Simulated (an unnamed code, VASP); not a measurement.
# Zr in VASP and in the unnamed code

```xyz
1
Lattice="-1.7601 1.7601 1.7601 1.7601 -1.7601 1.7601 1.7601 1.7601 -1.7601" Properties=species:S:1:pos:R:3 pbc="T T T"
Zr    0.0000    0.0000    0.0000
```

Alike in both runs: functional PBE; dispersion D3(BJ); k mesh 16 × 16 × 16; occupations gaussian, width 0.1 eV; no spin polarisation.

The unnamed code relaxed the structure, and its values are those at the end. VASP's run is a single point on that final structure, the one shown.

|  | VASP | unnamed code |
| --- | --- | --- |
| version | VASP 6.6.1 | unnamed code |
| potentials or method | VASP PAW PBE potentials, release 64 (Zr_sv) | scalar-relativistic, plane waves, PAW |
| plane-wave cutoff (eV) | 500 | 420 |
| valence electrons in the cell | 12 | 12 |

```csv
,VASP,unnamed code,unnamed code less VASP
gap on the k mesh at the Fermi level (eV),none,none,-
pressure (GPa),0.0,0.0,-0.04
```

A gap of «none» marks a metal or a gap that the smearing closes.

Cost of the runs:

- unnamed code: 3.6 s of wall time on 2 threads of an Intel Xeon 6975P-C (Granite Rapids), started by `dft run input.yaml --threads 2 --pin off --max-ram 5120MiB --backend cpu --events-out ev --progress --plain --runs-dir out`.

Each time is that of a single run on a host shared with other jobs, which can slow it. The unnamed code's time covers its whole relaxation, of 5 steps. The unnamed code was a development build.
